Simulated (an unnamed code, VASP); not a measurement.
# Co: VASP beside the unnamed code

```
Co
1.0
     2.42013    0.00000    0.00000
    -1.21006    2.09589    0.00000
     0.00000    0.00000    7.92312
Co
4
Direct
  0.66667 0.33333 0.75000
  0.00000 0.00000 0.50000
  0.33333 0.66667 0.25000
  0.00000 0.00000 0.00000
```

Alike in both runs: task single point; functional BLYP; dispersion D3(BJ); k mesh 12 × 12 × 4; occupations fermi-dirac, width 0.05 eV; collinear spin.

|  | VASP | unnamed code |
| --- | --- | --- |
| version | VASP 6.6.1 | unnamed code |
| potentials or method | VASP PAW PBE potentials, release 64 (Co_sv) | unnamed-code PAW |
| plane-wave cutoff (eV) | 690 | 420 |
| valence electrons in the cell | 68 | 68 |

VASP gave:

* gap on the k mesh at the Fermi level (eV): none
* pressure (GPa): 12.6
* traceless stress, the component that is largest in VASP (GPa): -2.26
* net moment per atom (μB): 1.52
* size of the moment on the site where the two differ most (μB): 1.58

Question: What did the unnamed code give for the same quantities?

Answer: gap on the k mesh at the Fermi level (eV): none; pressure (GPa): 13.7; traceless stress, the component that is largest in VASP (GPa): -2.30; net moment per atom (μB): 1.53; size of the moment on the site where the two differ most (μB): 1.60.

VASP's potentials were made for PBE, not for BLYP. Site moments also hang on the region over which each program counts them. A gap of «none» marks a metal or a gap that the smearing closes.

How long it took:

- unnamed code: 29 s of wall time on 2 threads of an Intel Xeon at 2.5 GHz (Skylake/Cascade Lake), started by `dft run input.yaml --threads 2 --pin off --max-ram 5120MiB --backend cpu --events-out ev --progress --plain --runs-dir out`.

Each run was timed once on a shared host, so it is rough. A time includes anything else that the run computed. The unnamed code was a development build.
